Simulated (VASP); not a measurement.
# CeC (Pm-3m) in VASP: single point with PBEsol

Aim: the single point of CeC with PBEsol.

Program: VASP 6.6.1. These are calculated values, not measurements. Logs are shortened: lines on timing, memory, paths and dates and some standing lists are left out, and cuts for length are marked.

## Step 1: The cell of the first run

The structure is cubic, space group Pm-3m (No. 221). Conventional cell: a = 3.062 Å, b = 3.062 Å, c = 3.062 Å, α = 90.00°, β = 90.00°, γ = 90.00°. Within 3.5 Å of Ce (site symmetry m-3m) lie 8 C at 2.65 Å and 6 Ce at 3.06 Å. C (site symmetry m-3m) has 8 Ce at 2.65 Å and 6 C at 3.06 Å within 3.5 Å.

## Step 2: Single point, PBEsol (14.36 Å³/atom)

Contents of INCAR:

```
SYSTEM = CeC
PREC = Accurate
ENCUT = 600
EDIFF = 1E-6
ISMEAR = 0
SIGMA = 0.05
LREAL = .FALSE.
LASPH = .TRUE.
NELM = 200
ALGO = Normal
ISIF = 2
LWAVE = .FALSE.
LCHARG = .FALSE.
GGA = PS
NBANDS = 15
GGA_COMPAT = .FALSE.
LMAXMIX = 6
```

Contents of KPOINTS:

```
Automatic mesh
0
G
  12 12 12
  0 0 0
```

Contents of POSCAR:

```
CeC
1.0
    3.0622552657      0.0000000000      0.0000000000
    0.0000000000      3.0622552657      0.0000000000
    0.0000000000      0.0000000000      3.0622552657
Ce C
1 1
Direct
    0.0000000000      0.0000000000      0.0000000000
    0.5000000000      0.5000000000      0.5000000000
```

Potentials or basis: VASP PAW PBE potentials, release 64 (Ce, C).

Run with:

```bash
> cat potpaw_PBE.64/Ce/POTCAR potpaw_PBE.64/C/POTCAR > POTCAR
> mpirun -np 1 vasp_std > vasp.out
```

OUTCAR:

```text
SYSTEM = CeC
   PREC = Accurate
   ENCUT = 600
   EDIFF = 1E-6
   ISMEAR = 0
   LREAL = .FALSE.
   LASPH = .TRUE.
   NELM = 200
   ISIF = 2
   GGA = PS

 ion  position               nearest neighbor table
   1  0.000  0.000  0.000-
   2  0.500  0.500  0.500-

  LATTYP: Found a simple cubic cell.
 ALAT       =     3.0622552657

  Lattice vectors:

 A1 = (   3.0622552657,   0.0000000000,   0.0000000000)
 A2 = (   0.0000000000,   3.0622552657,   0.0000000000)
 A3 = (   0.0000000000,   0.0000000000,   3.0622552657)

Analysis of symmetry for initial positions (statically):
=====================================================================
 Subroutine PRICEL returns:
 Original cell was already a primitive cell.

 Routine SETGRP: Setting up the symmetry group for a
 simple cubic supercell.

 Subroutine GETGRP returns: Found 48 space group operations
 (whereof 48 operations were pure point group operations)
 out of a pool of 48 trial point group operations.

The static configuration has the point symmetry O_h .

Analysis of symmetry for dynamics (positions and initial velocities):
=====================================================================
 Subroutine PRICEL returns:
 Original cell was already a primitive cell.

 Routine SETGRP: Setting up the symmetry group for a
 simple cubic supercell.

 Subroutine GETGRP returns: Found 48 space group operations
 (whereof 48 operations were pure point group operations)
 out of a pool of 48 trial point group operations.

The dynamic configuration has the point symmetry O_h .

 Subroutine INISYM returns: Found 48 space group operations
 (whereof 48 operations are pure point group operations),
 and found     1 'primitive' translations

----------------------------------------------------------------------------------------

                                     Primitive cell

  volume of cell :      28.7160

  direct lattice vectors                    reciprocal lattice vectors
     3.062255266  0.000000000  0.000000000     0.326556708  0.000000000  0.000000000
     0.000000000  3.062255266  0.000000000     0.000000000  0.326556708  0.000000000
     0.000000000  0.000000000  3.062255266     0.000000000  0.000000000  0.326556708

  length of vectors
     3.062255266  3.062255266  3.062255266     0.326556708  0.326556708  0.326556708

  position of ions in fractional coordinates (direct lattice)
     0.000000000  0.000000000  0.000000000
     0.500000000  0.500000000  0.500000000

  ion indices of the primitive-cell ions
   primitive index   ion index
                 1           1
                 2           2

----------------------------------------------------------------------------------------

 KPOINTS: Automatic mesh

Automatic generation of k-mesh.
 Grid dimensions read from file:
 generate k-points for:   12   12   12

 Generating k-lattice:

  Cartesian coordinates                     Fractional coordinates (reciprocal lattice)
     0.027213059  0.000000000  0.000000000     0.083333333  0.000000000  0.000000000
     0.000000000  0.027213059  0.000000000     0.000000000  0.083333333  0.000000000
     0.000000000  0.000000000  0.027213059     0.000000000  0.000000000  0.083333333

  Length of vectors
     0.027213059  0.027213059  0.027213059

  Shift w.r.t. Gamma in fractional coordinates (k-lattice)
     0.000000000  0.000000000  0.000000000

 Subroutine IBZKPT returns following result:
 ===========================================

 Found     84 irreducible k-points:

 Following reciprocal coordinates:
            Coordinates               Weight
  0.000000  0.000000  0.000000      1.000000
  0.083333  0.000000  0.000000      6.000000
  0.166667  0.000000  0.000000      6.000000
  0.250000  0.000000  0.000000      6.000000
  0.333333  0.000000  0.000000      6.000000
  0.416667  0.000000  0.000000      6.000000
[... 16 lines left out ...]
  0.333333  0.333333  0.000000     12.000000
  0.416667  0.333333  0.000000     24.000000
 [... further k-points ...]
   k-points           NKPTS =     84   k-points in BZ     NKDIM =     84   number of bands    NBANDS=     15
   number of dos      NEDOS =    301   number of ions     NIONS =      2
   total plane-waves  NPLWV =  13824
   dimension x,y,z NGX =    24 NGY =   24 NGZ =   24
   dimension x,y,z NGXF=    48 NGYF=   48 NGZF=   48
   ions per type =               1   1
   NGX,Y,Z   is equivalent  to a cutoff of  13.03, 13.03, 13.03 a.u.
   NGXF,Y,Z  is equivalent  to a cutoff of  26.06, 26.06, 26.06 a.u.
 SYSTEM =  CeC
   PREC   = accura    normal or accurate (medium, high low for compatibility)
   ISTART =      0    job   : 0-new  1-cont  2-samecut
   ICHARG =      2    charge: 1-file 2-atom 10-const
   ISPIN  =      1    spin polarized calculation?
   LNONCOLLINEAR =      F non collinear calculations
   LSORBIT =      F    spin-orbit coupling
   LASPH  =      T    aspherical Exc in radial PAW
   ENCUT  =  600.0 eV  44.10 Ry    6.64 a.u.   6.12  6.12  6.12*2*pi/ulx,y,z
   NELM   =    200;   NELMIN=  2; NELMDL= -5     # of ELM steps
   EDIFF  = 0.1E-05   stopping-criterion for ELM
   LREAL  =      F    real-space projection
   EDIFFG = 0.1E-04   stopping-criterion for IOM
   NSW    =      0    number of steps for IOM
   IBRION =     -1    ionic relax: 0-MD 1-quasi-New 2-CG
   NFREE  =      0    steps in history (QN), initial steepest desc. (CG)
   ISIF   =      2    stress and relaxation
   ISYM   =      2    0-nonsym 1-usesym 2-fastsym
   POTIM  = 0.5000    time-step for ionic-motion
   TEBEG  =    0.0;   TEEND  =   0.0 temperature during run
   PSTRESS=    0.0 pullay stress
   NELECT =      16.0000    total number of electrons
   NUPDOWN=      -1.0000    fix difference up-down
   EMIN   =  10.00;   EMAX   =-10.00  energy-range for DOS
   EFERMI =   0.00;   METHOD = LEGACY
   ISMEAR =     0;   SIGMA  =   0.05  broadening in eV -4-tet -1-fermi 0-gaus
   EFERMI_NEDOS =   21; number of points for ismear=-14 and -15
   IALGO  =     38    algorithm
   IMIX   =      4    mixing-type and parameters
     AMIX     =   0.40;   BMIX     =  1.00
     AMIX_MAG =   1.60;   BMIX_MAG =  1.00
  volume/ion in A,a.u.               =      14.36        96.89
  Fermi-wavevector in a.u.,A,eV,Ry     =   1.347122  2.545691 24.690987  1.814736
  Thomas-Fermi vector in A             =   2.474898
   LORBIT       =      0    0 simple, 1 ext, 2 COOP (PROOUT), +10 PAW based schemes
   GGA     = PS    functional components
   LHFCALC =     F    Hartree Fock is set to
   AEXX    =    0.0000 exact exchange contribution
   IVDW    =     0    specifies the selected vdW correction
   LEPSILON=     F    determine dielectric tensor
   LRPA    =     F    only Hartree local field effects (RPA)
 non-spin polarized calculation
 Gauss-broadening in eV      SIGMA  =   0.05
  energy-cutoff  :      600.00
  volume of cell :       28.72
 maximum number of plane-waves:       976
   NGX = 13   NGY = 13   NGZ = 13

 number of electron      15.9999999 magnetization

 Free energy of the ion-electron system (eV)
  ---------------------------------------------------
  ext. energy  EPLUGINS =         0.00000000
  ---------------------------------------------------
  free energy    TOTEN  =       -15.70705610 eV

  energy without entropy =      -15.70433562  energy(sigma->0) =      -15.70569586

 E-fermi :   9.7496     XC(G=0): -12.5310

 val. band max:        9.7454562750   @ k =   0.2500   0.0833   0.0000
 cond. band min:       9.7506086886   @ k =   0.4167   0.1667   0.1667
 fundamental gap:      0.0051524136
 Fermi energy:         9.7495886576

 k-point     1 :       0.0000    0.0000    0.0000
  band No.  band energies     occupation
      1     -24.7248      2.00000
      2      -5.9229      2.00000
      3      -5.9229      2.00000
      4      -5.9229      2.00000
      5      -0.1428      2.00000
      6       8.5386      2.00000
      7       8.5386      2.00000
      8      10.0413      0.00000
      9      10.0413      0.00000
     10      10.0413      0.00000
     11      10.7265      0.00000
     12      10.7265      0.00000
     13      10.7265      0.00000
     14      11.2478      0.00000
     15      12.8853      0.00000

 k-point     2 :       0.0833    0.0000    0.0000
  band No.  band energies     occupation
      1     -24.6961      2.00000
      2      -6.2417      2.00000
      3      -5.8959      2.00000
      4      -5.8959      2.00000
      5       0.0840      2.00000
      6       8.5946      2.00000
      7       8.7499      2.00000
      8       9.8962      0.00003
      9      10.0132      0.00000
     10      10.0132      0.00000
     11      10.7121      0.00000
     12      10.7376      0.00000
     13      10.7376      0.00000
     14      11.2360      0.00000
     15      12.7082      0.00000

 k-point     3 :       0.1667    0.0000    0.0000
  band No.  band energies     occupation
      1     -24.6163      2.00000
      2      -7.0021      2.00000
      3      -5.8209      2.00000
      4      -5.8209      2.00000
      5       0.6199      2.00000
      6       8.7569      2.00000
      7       8.8423      2.00000
      8       9.8359      0.01461
      9       9.9169      0.00000
     10       9.9169      0.00000
     11      10.6668      0.00000
     12      10.7675      0.00000
     13      10.7675      0.00000
     14      11.2041      0.00000
     15      12.2859      0.00000
[... 343 lines left out ...]
 k-point    23 :       0.3333    0.3333    0.0000
  band No.  band energies     occupation
      1     -24.0638      2.00000
      2      -8.1797      2.00000
      3      -7.9601      2.00000
      4      -5.3405      2.00000
      5       1.2508      2.00000
      6       7.4982      2.00000
      7       9.0788      2.00000
      8       9.4861      2.00000
      9      10.5959      0.00000
     10      10.7516      0.00000
     11      10.9020      0.00000
     12      11.1040      0.00000
     13      11.1969      0.00000
     14      11.4395      0.00000
     15      12.0685      0.00000

 k-point    24 :       0.4167    0.3333    0.0000
  band No.  band energies     occupation
      1     -23.9794      2.00000
      2      -8.5602      2.00000
      3      -7.9061      2.00000
      4      -5.2724      2.00000
      5       0.9376      2.00000
      6       7.8645      2.00000
      7       8.8578      2.00000
      8       9.4752      2.00000
      9      10.6583      0.00000
     10      10.7890      0.00000
     11      10.9691      0.00000
     12      11.1520      0.00000
     13      11.3014      0.00000
     14      11.5071      0.00000
     15      12.0470      0.00000

 [... further k-points ...]
[... 5 lines left out ...]
  --------------------------------------------------------------------------------------
  -------------------------------------------------------------------------------------
  Total       -0.1725058     -0.1725058     -0.1725058     -0.0000000     -0.0000000      0.0000000
  in kB       -9.6247645     -9.6247645     -9.6247645     -0.0000000     -0.0000000      0.0000000
  external PRESSURE =      -9.6247645 kB  Pullay stress =       0.0000000 kB

 VOLUME and BASIS-vectors are now :
 -----------------------------------------------------------------------------
  energy-cutoff  :      600.00
  volume of cell :       28.72
      direct lattice vectors                 reciprocal lattice vectors
     3.062255266  0.000000000  0.000000000     0.326556708  0.000000000  0.000000000
     0.000000000  3.062255266  0.000000000     0.000000000  0.326556708  0.000000000
     0.000000000  0.000000000  3.062255266     0.000000000  0.000000000  0.326556708

 POSITION                                       TOTAL-FORCE (eV/Angst)
 -----------------------------------------------------------------------------------
      0.00000      0.00000      0.00000         0.000000      0.000000      0.000000
      1.53113      1.53113      1.53113         0.000000      0.000000      0.000000
 -----------------------------------------------------------------------------------
    total drift:                                0.000000      0.000000     -0.000000

  FREE ENERGIE OF THE ION-ELECTRON SYSTEM (eV)
  ---------------------------------------------------
  free  energy   TOTEN  =       -15.7070560982 eV

  energy  without entropy=      -15.7043356159  energy(sigma->0) =      -15.70569586
```

It took 48 s on 1 thread of Intel Xeon 8481C, shared host; peak memory 0.19 GiB.

What came out:

- Free energy: -15.7071 eV
- Pressure: -1.0 GPa
- Band gap on the k mesh: zero (bands 8 and 9 overlap by 0.57 eV)

Caveat: the PAW data sets were made with another functional, which shifts forces and pressure a little; spin-orbit coupling is left out, which moves the levels of the heavy elements; semilocal functionals describe open f shells poorly, which spoils levels, moments and volumes. Spin polarisation is off, so any magnetic state and its effect on volume and gap are missing.
